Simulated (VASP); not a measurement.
Here is a VASP 6.6.1 calculation.

INCAR

```
ALGO = Normal
EDIFF = 1E-6
ENCUT = 600
GGA = PE
GGA_COMPAT = F
ISIF = 2
ISMEAR = 0
ISPIN = 2
LASPH = T
LCHARG = F
LMAXMIX = 4
LORBIT = 11
LREAL = F
LWAVE = F
MAGMOM = 1 0 0 0
NBANDS = 26
NELM = 200
PREC = Accurate
SIGMA = 0.1
```

Contents of KPOINTS:

```
k-points
0
Gamma
  6 6 4
```

POSCAR

```
OsBr3
1.0
    4.8925333255      0.0000000000      0.0000000000
   -2.4462666627      4.2370581488      0.0000000000
    0.0000000000      0.0000000000      5.1635612216
Os Br
1 3
Direct
    0.0000000000      0.0000000000      0.0000000000
    0.0000000000      0.0000000000      0.5000000000
    0.3333333333      0.6666666667      0.0000000000
    0.6666666667      0.3333333333      0.0000000000
```

Potentials or basis: VASP PAW PBE potentials, release 64 (Os, Br).

The run is started by

```sh
$ cat potpaw_PBE.64/Os/POTCAR potpaw_PBE.64/Br/POTCAR > POTCAR
$ mpirun -np 1 vasp_std > vasp.out
```

Q: Estimate the pressure.

A: -1.0 GPa.

Q: Predict the site moments.

A: Os +0.16; Br +0.03, -0.00 (each value once) μB.

Q: What does it give for the net moment?

A: 0.20 μB per cell.

Stress tensor (GPa, compression positive):
```
 0.80  0.00  0.00
 0.00  0.80  0.00
 0.00  0.00 -4.74
```

Caveat: the stress differs along the axes, from -5 to 1 GPa; a moment this small can come from the mesh or the smearing.

Time and hardware: the PBE single point behind this (4 atoms in its input) took 3.7 min of wall time on one MPI rank of Intel Xeon Platinum 8259CL (Skylake/Cascade Lake). The host was shared with other jobs, which can slow a run.
